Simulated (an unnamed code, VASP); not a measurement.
**Al2Ni: VASP beside the unnamed code**

```
Al Ni
1.0
     2.80922    0.00000    0.00000
     0.00000    4.86572    0.00000
     0.00000    0.00000    6.09608
Al Ni
4 2
Direct
  0.00000 0.33333 0.69229
  0.50000 0.83333 0.69229
  0.50000 0.16667 0.30771
  0.00000 0.66667 0.30771
  0.00000 0.00000 0.00000
  0.50000 0.50000 0.00000
```

Alike in both runs: task single point; functional PBE; k mesh 8 × 4 × 4; occupations gaussian, width 0.2 eV; no spin polarisation.

|  | VASP | unnamed code |
| --- | --- | --- |
| version | VASP 6.6.1 | unnamed code |
| potentials or method | VASP PAW PBE potentials, release 64 (Al, Ni), cutoff 520 eV | scalar-relativistic, plane waves, PAW |
| valence electrons in the cell | 32 | 48 |

```tsv
	VASP	unnamed code	unnamed code less VASP
gap on the k mesh at the Fermi level (eV)	none	none	-
pressure (GPa)	0.1	0.0	-0.05
traceless stress, the component that is largest in VASP (GPa)	-1.37	-1.34	+0.031
rms of the force components (eV/Å)	0.050	0.050	-0.0003
```

Atom by atom the forces differ by 0.000 eV/Å (rms over components). A gap of «none» marks a metal or a gap that the smearing closes. VASP's potentials hold 32 valence electrons a cell and the unnamed code's 48, so a difference there can come from the potentials and not from the codes.

Cost of the runs:

|  | VASP | unnamed code |
| --- | --- | --- |
| wall time | not given | 6.7 s |
| run on | 1 core | 1 thread |
| processor | Intel Xeon Platinum 8488C (Sapphire Rapids) | Intel Xeon at 2.7 GHz |
| launch command | `mpirun -np 1 vasp_std > vasp.out` | `dft run input.yaml --threads 1 --pin off --max-ram 2560MiB --backend cpu --events-out ev --progress --plain --runs-dir out` |

Each run was timed once on a host shared with other jobs, which can slow it. A time includes anything else that the run computed. The unnamed code was a development build.
